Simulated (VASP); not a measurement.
# In3GaP4 (P-43m) in VASP: notebook

Aim: see how the results for In3GaP4 move with the level of theory and the settings. Levels: PBE, r2SCAN. Tasks: single point.

Program: VASP 6.6.1. These are calculated values, not measurements. Logs are shortened: lines on timing, memory, paths and dates and some standing lists are left out, and cuts for length are marked.

## 1. The cell of the first run

Symmetry: P-43m, No. 215, cubic system. Conventional cell: a = 5.792 Å, b = 5.792 Å, c = 5.792 Å, α = 90.00°, β = 90.00°, γ = 90.00°. Within 3.2 Å of Ga (site symmetry -43m) lie 4 P at 2.40 Å. Within 3.2 Å of P (site symmetry 3m) lie 1 Ga at 2.40 Å and 3 In at 2.55 Å. Within 3.4 Å of In (site symmetry -42m) lie 4 P at 2.55 Å.

## 2. Single point, PBE

INCAR reads:

```
PREC     = Accurate       # precision mode
ENCUT    = 520            # plane-wave cutoff, eV
EDIFF    = 1E-6           # SCF threshold, eV
ISMEAR   = -1             # smearing method
SIGMA    = 0.02           # smearing width, eV
LREAL    = F              # projectors in reciprocal space
LASPH    = T              # aspherical terms in the spheres
NELM     = 60             # most SCF steps
ALGO     = Normal         # electronic algorithm
ISIF     = 2              # what is computed and relaxed
LWAVE    = F              # write WAVECAR
LCHARG   = F              # write CHGCAR
GGA      = PE             # functional
NBANDS   = 46             # bands
```

KPOINTS reads:

```
regular mesh
0
Gamma
  4 4 4
```

POSCAR reads:

```
In3GaP4
1.0
    5.7923851478      0.0000000000      0.0000000000
    0.0000000000      5.7923851478      0.0000000000
    0.0000000000      0.0000000000      5.7923851478
Ga P In
1 4 3
Direct
    0.0000000000      0.0000000000      0.0000000000
    0.2388565428      0.2388565428      0.2388565428
    0.7611434572      0.7611434572      0.2388565428
    0.7611434572      0.2388565428      0.7611434572
    0.2388565428      0.7611434572      0.7611434572
    0.5000000000      0.5000000000      0.0000000000
    0.5000000000      0.0000000000      0.5000000000
    0.0000000000      0.5000000000      0.5000000000
```

Potentials or basis: VASP PAW PBE potentials, release 64 (Ga_d, P, In_d).

The run is started by

```
$ cat potpaw_PBE.64/Ga_d/POTCAR potpaw_PBE.64/P/POTCAR potpaw_PBE.64/In_d/POTCAR > POTCAR
$ mpirun -np 1 vasp_std > vasp.out
```

OUTCAR:

```text
PREC = Accurate
   ENCUT = 520
   EDIFF = 1E-6
   ISMEAR = -1
   LREAL = F
   LASPH = T
   NELM = 60
   ISIF = 2
   GGA = PE

 ion  position               nearest neighbor table
   1  0.000  0.000  0.000-   2 2.40   3 2.40   4 2.40   5 2.40
   2  0.239  0.239  0.239-   1 2.40   6 2.55   7 2.55   8 2.55
   3  0.761  0.761  0.239-   1 2.40   6 2.55   7 2.55   8 2.55
   4  0.761  0.239  0.761-   1 2.40   6 2.55   7 2.55   8 2.55
   5  0.239  0.761  0.761-   1 2.40   6 2.55   7 2.55   8 2.55
   6  0.500  0.500  0.000-   2 2.55   3 2.55   4 2.55   5 2.55
   7  0.500  0.000  0.500-   2 2.55   3 2.55   4 2.55   5 2.55
   8  0.000  0.500  0.500-   2 2.55   3 2.55   4 2.55   5 2.55

  LATTYP: Found a simple cubic cell.
 ALAT       =     5.7923851478

  Lattice vectors:

 A1 = (   5.7923851478,   0.0000000000,   0.0000000000)
 A2 = (   0.0000000000,   5.7923851478,   0.0000000000)
 A3 = (   0.0000000000,   0.0000000000,   5.7923851478)

Analysis of symmetry for initial positions (statically):
=====================================================================
 Subroutine PRICEL returns:
 Original cell was already a primitive cell.

 Routine SETGRP: Setting up the symmetry group for a
 simple cubic supercell.

 Subroutine GETGRP returns: Found 24 space group operations
 (whereof 24 operations were pure point group operations)
 out of a pool of 48 trial point group operations.

The static configuration has the point symmetry T_d .

Analysis of symmetry for dynamics (positions and initial velocities):
=====================================================================
 Subroutine PRICEL returns:
 Original cell was already a primitive cell.

 Routine SETGRP: Setting up the symmetry group for a
 simple cubic supercell.

 Subroutine GETGRP returns: Found 24 space group operations
 (whereof 24 operations were pure point group operations)
 out of a pool of 48 trial point group operations.

The dynamic configuration has the point symmetry T_d .

 Subroutine INISYM returns: Found 24 space group operations
 (whereof 24 operations are pure point group operations),
 and found     1 'primitive' translations

----------------------------------------------------------------------------------------

                                     Primitive cell

  volume of cell :     194.3445

  direct lattice vectors                    reciprocal lattice vectors
     5.792385148  0.000000000  0.000000000     0.172640454  0.000000000  0.000000000
     0.000000000  5.792385148  0.000000000     0.000000000  0.172640454  0.000000000
     0.000000000  0.000000000  5.792385148     0.000000000  0.000000000  0.172640454

  length of vectors
     5.792385148  5.792385148  5.792385148     0.172640454  0.172640454  0.172640454

  position of ions in fractional coordinates (direct lattice)
     0.000000000  0.000000000  0.000000000
     0.238856543  0.238856543  0.238856543
     0.761143457  0.761143457  0.238856543
     0.761143457  0.238856543  0.761143457
     0.238856543  0.761143457  0.761143457
     0.500000000  0.500000000  0.000000000
     0.500000000  0.000000000  0.500000000
     0.000000000  0.500000000  0.500000000

  ion indices of the primitive-cell ions
   primitive index   ion index
                 1           1
                 2           2
                 3           3
                 4           4
                 5           5
                 6           6
                 7           7
                 8           8

----------------------------------------------------------------------------------------

 KPOINTS: regular mesh

Automatic generation of k-mesh.
 Grid dimensions read from file:
 generate k-points for:    4    4    4

 Generating k-lattice:

  Cartesian coordinates                     Fractional coordinates (reciprocal lattice)
     0.043160113  0.000000000  0.000000000     0.250000000  0.000000000  0.000000000
     0.000000000  0.043160113  0.000000000     0.000000000  0.250000000  0.000000000
     0.000000000  0.000000000  0.043160113     0.000000000  0.000000000  0.250000000

  Length of vectors
     0.043160113  0.043160113  0.043160113

  Shift w.r.t. Gamma in fractional coordinates (k-lattice)
     0.000000000  0.000000000  0.000000000

 Subroutine IBZKPT returns following result:
 ===========================================

 Found     10 irreducible k-points:

 Following reciprocal coordinates:
            Coordinates               Weight
  0.000000  0.000000  0.000000      1.000000
  0.250000  0.000000  0.000000      6.000000
  0.500000  0.000000  0.000000      3.000000
  0.250000  0.250000  0.000000     12.000000
  0.500000  0.250000  0.000000     12.000000
  0.500000  0.500000  0.000000      3.000000
  0.250000  0.250000  0.250000      8.000000
  0.500000  0.250000  0.250000     12.000000
  0.500000  0.500000  0.250000      6.000000
  0.500000  0.500000  0.500000      1.000000
   k-points           NKPTS =     10   k-points in BZ     NKDIM =     10   number of bands    NBANDS=     46
   number of dos      NEDOS =    301   number of ions     NIONS =      8
   total plane-waves  NPLWV = 110592
   dimension x,y,z NGX =    48 NGY =   48 NGZ =   48
   dimension x,y,z NGXF=    96 NGYF=   96 NGZF=   96
   ions per type =               1   4   3
   NGX,Y,Z   is equivalent  to a cutoff of  13.78, 13.78, 13.78 a.u.
   NGXF,Y,Z  is equivalent  to a cutoff of  27.55, 27.55, 27.55 a.u.
 SYSTEM =  unknown system
   PREC   = accura    normal or accurate (medium, high low for compatibility)
   ISTART =      0    job   : 0-new  1-cont  2-samecut
   ICHARG =      2    charge: 1-file 2-atom 10-const
   ISPIN  =      1    spin polarized calculation?
   LNONCOLLINEAR =      F non collinear calculations
   LSORBIT =      F    spin-orbit coupling
   LASPH  =      T    aspherical Exc in radial PAW
   ENCUT  =  520.0 eV  38.22 Ry    6.18 a.u.  10.77 10.77 10.77*2*pi/ulx,y,z
   NELM   =     60;   NELMIN=  2; NELMDL= -5     # of ELM steps
   EDIFF  = 0.1E-05   stopping-criterion for ELM
   LREAL  =      F    real-space projection
   EDIFFG = 0.1E-04   stopping-criterion for IOM
   NSW    =      0    number of steps for IOM
   IBRION =     -1    ionic relax: 0-MD 1-quasi-New 2-CG
   NFREE  =      0    steps in history (QN), initial steepest desc. (CG)
   ISIF   =      2    stress and relaxation
   ISYM   =      2    0-nonsym 1-usesym 2-fastsym
   POTIM  = 0.5000    time-step for ionic-motion
   TEBEG  =    0.0;   TEEND  =   0.0 temperature during run
   PSTRESS=    0.0 pullay stress
   NELECT =      72.0000    total number of electrons
   NUPDOWN=      -1.0000    fix difference up-down
   EMIN   =  10.00;   EMAX   =-10.00  energy-range for DOS
   EFERMI =   0.00;   METHOD = LEGACY
   ISMEAR =    -1;   SIGMA  =   0.02  broadening in eV -4-tet -1-fermi 0-gaus
   EFERMI_NEDOS =   21; number of points for ismear=-14 and -15
   IALGO  =     38    algorithm
   IMIX   =      4    mixing-type and parameters
     AMIX     =   0.40;   BMIX     =  1.00
     AMIX_MAG =   1.60;   BMIX_MAG =  1.00
  volume/ion in A,a.u.               =      24.29       163.94
  Fermi-wavevector in a.u.,A,eV,Ry     =   1.175786  2.221913 18.809679  1.382472
  Thomas-Fermi vector in A             =   2.312161
   LORBIT       =      0    0 simple, 1 ext, 2 COOP (PROOUT), +10 PAW based schemes
   GGA     = PE    functional components
   LHFCALC =     F    Hartree Fock is set to
   AEXX    =    0.0000 exact exchange contribution
   IVDW    =     0    specifies the selected vdW correction
   LEPSILON=     F    determine dielectric tensor
   LRPA    =     F    only Hartree local field effects (RPA)
 non-spin polarized calculation
  energy-cutoff  :      520.00
  volume of cell :      194.34
 maximum number of plane-waves:      5248
 NGX is ok and might be reduce to    48
   NGX = 21   NGY = 21   NGZ = 21

 number of electron      72.0000000 magnetization

 Free energy of the ion-electron system (eV)
  ---------------------------------------------------
  ext. energy  EPLUGINS =         0.00000000
  ---------------------------------------------------
  free energy    TOTEN  =       -34.17807078 eV

  energy without entropy =      -34.17807078  energy(sigma->0) =      -34.17807078

 E-fermi :   5.3049     XC(G=0):  -9.3414

 val. band max:        4.9089027235   @ k =   0.0000   0.0000   0.0000
 cond. band min:       5.6860212859   @ k =   0.0000   0.0000   0.0000
 fundamental gap:      0.7771185624
 Fermi energy:         5.3048559270

 k-point     1 :       0.0000    0.0000    0.0000
  band No.  band energies     occupation
      1      -9.6720      2.00000
      2      -9.6720      2.00000
      3      -9.6720      2.00000
      4      -9.5757      2.00000
      5      -9.5757      2.00000
      6      -9.3476      2.00000
[... 38 lines left out ...]
     45       8.9957      0.00000
     46       8.9957      0.00000

 k-point     2 :       0.2500    0.0000    0.0000
  band No.  band energies     occupation
      1      -9.6695      2.00000
      2      -9.6689      2.00000
      3      -9.6689      2.00000
      4      -9.5753      2.00000
      5      -9.5749      2.00000
      6      -9.3430      2.00000
[... 38 lines left out ...]
     45       9.7628      0.00000
     46       9.7628      0.00000

 k-point     3 :       0.5000    0.0000    0.0000
  band No.  band energies     occupation
      1      -9.6668      2.00000
      2      -9.6658      2.00000
      3      -9.6658      2.00000
      4      -9.5748      2.00000
      5      -9.5741      2.00000
      6      -9.3372      2.00000
[... 38 lines left out ...]
     45      10.4668      0.00000
     46      10.4668      0.00000

 k-point     4 :       0.2500    0.2500    0.0000
  band No.  band energies     occupation
      1      -9.6677      2.00000
      2      -9.6673      2.00000
      3      -9.6665      2.00000
      4      -9.5750      2.00000
      5      -9.5744      2.00000
      6      -9.3481      2.00000
[... 38 lines left out ...]
     45       9.4269      0.00000
     46      10.1009      0.00000

 k-point     5 :       0.5000    0.2500    0.0000
  band No.  band energies     occupation
      1      -9.6663      2.00000
      2      -9.6647      2.00000
      3      -9.6645      2.00000
      4      -9.5750      2.00000
      5      -9.5738      2.00000
      6      -9.3462      2.00000
[... 38 lines left out ...]
     45      10.1102      0.00000
     46      10.2602      0.00000

 k-point     6 :       0.5000    0.5000    0.0000
  band No.  band energies     occupation
      1      -9.6663      2.00000
      2      -9.6631      2.00000
      3      -9.6631      2.00000
      4      -9.5752      2.00000
      5      -9.5734      2.00000
      6      -9.3497      2.00000
[... 38 lines left out ...]
     45      10.4140      0.00000
     46      10.4170      0.00000

 k-point     7 :       0.2500    0.2500    0.2500
  band No.  band energies     occupation
      1      -9.6665      2.00000
      2      -9.6665      2.00000
      3      -9.6654      2.00000
      4      -9.5746      2.00000
      5      -9.5746      2.00000
      6      -9.3543      2.00000
[... 38 lines left out ...]
     45       9.7224      0.00000
     46      10.1330      0.00000

 k-point     8 :       0.5000    0.2500    0.2500
  band No.  band energies     occupation
      1      -9.6656      2.00000
      2      -9.6652      2.00000
      3      -9.6644      2.00000
      4      -9.5748      2.00000
      5      -9.5742      2.00000
      6      -9.3543      2.00000
[... 38 lines left out ...]
     45      10.3957      0.00000
     46      10.6111      0.00000

 k-point     9 :       0.5000    0.5000    0.2500
  band No.  band energies     occupation
      1      -9.6660      2.00000
      2      -9.6644      2.00000
      3      -9.6644      2.00000
      4      -9.5751      2.00000
      5      -9.5742      2.00000
      6      -9.3589      2.00000
[... 38 lines left out ...]
     45       9.9218      0.00000
     46      10.0510      0.00000

 k-point    10 :       0.5000    0.5000    0.5000
  band No.  band energies     occupation
      1      -9.6657      2.00000
      2      -9.6657      2.00000
      3      -9.6657      2.00000
      4      -9.5750      2.00000
      5      -9.5750      2.00000
      6      -9.3672      2.00000
[... 38 lines left out ...]
     45       9.5899      0.00000
     46       9.9808      0.00000

------------------------ aborting loop because EDIFF is reached ----------------------------------------

  FORCE on cell =-STRESS in cart. coord.  units (eV):
  Direction    XX          YY          ZZ          XY          YZ          ZX
  --------------------------------------------------------------------------------------
  -------------------------------------------------------------------------------------
  Total        2.1558816      2.1558816      2.1558816      0.0000000      0.0000000      0.0000000
  in kB       17.7731005     17.7731005     17.7731005      0.0000000      0.0000000      0.0000000
  external PRESSURE =      17.7731005 kB  Pullay stress =       0.0000000 kB

 VOLUME and BASIS-vectors are now :
 -----------------------------------------------------------------------------
  energy-cutoff  :      520.00
  volume of cell :      194.34
      direct lattice vectors                 reciprocal lattice vectors
     5.792385148  0.000000000  0.000000000     0.172640454  0.000000000  0.000000000
     0.000000000  5.792385148  0.000000000     0.000000000  0.172640454  0.000000000
     0.000000000  0.000000000  5.792385148     0.000000000  0.000000000  0.172640454

 POSITION                                       TOTAL-FORCE (eV/Angst)
 -----------------------------------------------------------------------------------
      0.00000      0.00000      0.00000         0.000000     -0.000000     -0.000000
      1.38355      1.38355      1.38355         0.010472      0.010472      0.010472
      4.40884      4.40884      1.38355        -0.010472     -0.010472      0.010472
      4.40884      1.38355      4.40884        -0.010472      0.010472     -0.010472
      1.38355      4.40884      4.40884         0.010472     -0.010472     -0.010472
      2.89619      2.89619      0.00000         0.000000     -0.000000     -0.000000
      2.89619      0.00000      2.89619         0.000000     -0.000000     -0.000000
      0.00000      2.89619      2.89619         0.000000     -0.000000     -0.000000
 -----------------------------------------------------------------------------------
    total drift:                               -0.000000     -0.000000      0.000000

  FREE ENERGIE OF THE ION-ELECTRON SYSTEM (eV)
  ---------------------------------------------------
  free  energy   TOTEN  =       -34.1780707826 eV

  energy  without entropy=      -34.1780707824  energy(sigma->0) =      -34.17807078
```

It took 4.7 min on 1 thread of Intel Xeon 8259CL, shared host; peak memory 0.37 GiB.

Results:

```
Free energy            : -34.1781 eV
Pressure               : 1.8 GPa
Largest force          : 0.018 eV/Å
Band gap on the k mesh : 0.78 eV
```

Forces on the atoms (eV/Å):
```
Ga   0.000  0.000  0.000
P    0.010  0.010  0.010
P   -0.010 -0.010  0.010
P   -0.010  0.010 -0.010
P    0.010 -0.010 -0.010
In   0.000  0.000  0.000
In   0.000  0.000  0.000
In   0.000  0.000  0.000
```

Caveat: semilocal functionals underestimate gaps, and a narrow one can read as zero; spin-orbit coupling is left out, which moves the levels of the heavy elements.

## 3. Single point, PBE

This run uses another cell than the first one, of 24.95 Å³/atom.

INCAR reads:

```
SYSTEM = In3GaP4
  PREC = Accurate
  ENCUT = 520
  EDIFF = 1E-6
  ISMEAR = -1
  SIGMA = 0.02
  LREAL = .False.
  LASPH = .True.
  NELM = 80
  ALGO = Normal
  ISIF = 2
  LWAVE = .False.
  LCHARG = .True.
  GGA = PE
  LELF = .True.
  LVHAR = .True.
  NBANDS = 46
```

KPOINTS reads:

```
regular mesh
0
Gamma
  4 4 4
  0 0 0
```

POSCAR reads:

```
In3GaP4
1.0
    5.8438361795      0.0000000000      0.0000000000
    0.0000000000      5.8438361795      0.0000000000
    0.0000000000      0.0000000000      5.8438361795
Ga P In
1 4 3
Direct
    0.0000000000      0.0000000000      0.0000000000
    0.2391678206      0.2391678206      0.2391678206
    0.7608321794      0.7608321794      0.2391678206
    0.7608321794      0.2391678206      0.7608321794
    0.2391678206      0.7608321794      0.7608321794
    0.5000000000      0.5000000000      0.0000000000
    0.5000000000      0.0000000000      0.5000000000
    0.0000000000      0.5000000000      0.5000000000
```

Potentials or basis: VASP PAW PBE potentials, release 64 (Ga_d, P, In_d).

The run is started by

```
$ cat potpaw_PBE.64/Ga_d/POTCAR potpaw_PBE.64/P/POTCAR potpaw_PBE.64/In_d/POTCAR > POTCAR
$ mpirun -np 1 vasp_std > vasp.out
```

Wall time 4.2 min (1 thread of Intel Xeon 8259CL, shared host); peak memory 0.37 GiB.

Results (log left out):

* Free energy: -34.2079 eV
* Pressure: 0.0 GPa
* Band gap on the k mesh: 0.62 eV

Forces on the atoms (eV/Å):
```
Ga   0.000  0.000  0.000
P    0.001  0.001  0.001
P   -0.001 -0.001  0.001
P   -0.001  0.001 -0.001
P    0.001 -0.001 -0.001
In   0.000  0.000  0.000
In   0.000  0.000  0.000
In   0.000  0.000  0.000
```

Levels at points of the mesh, in eV from the valence-band top:
| k point | band 33 | band 34 | band 35 | band 36 | band 37 | band 38 | band 39 | band 40 |
| --- | --- | --- | --- | --- | --- | --- | --- | --- |
| (0.00, 0.00, 0.00) | -2.15 | 0.00 | 0.00 | 0.00 | 0.62 | 1.84 | 1.84 | 1.84 |
| (0.50, 0.00, 0.00) | -1.50 | -1.50 | -1.19 | -1.19 | 2.40 | 2.42 | 3.08 | 3.25 |
| (0.50, 0.50, 0.00) | -1.12 | -1.12 | -1.00 | -0.68 | 2.65 | 2.67 | 3.20 | 3.20 |
| (0.50, 0.50, 0.50) | -0.83 | -0.83 | -0.72 | -0.72 | 1.04 | 1.52 | 1.52 | 1.52 |

Caveat: semilocal functionals underestimate gaps, and a narrow one can read as zero; spin-orbit coupling is left out, which moves the levels of the heavy elements. A k mesh can miss the band edges.

(Continued in part 2 of 2.)
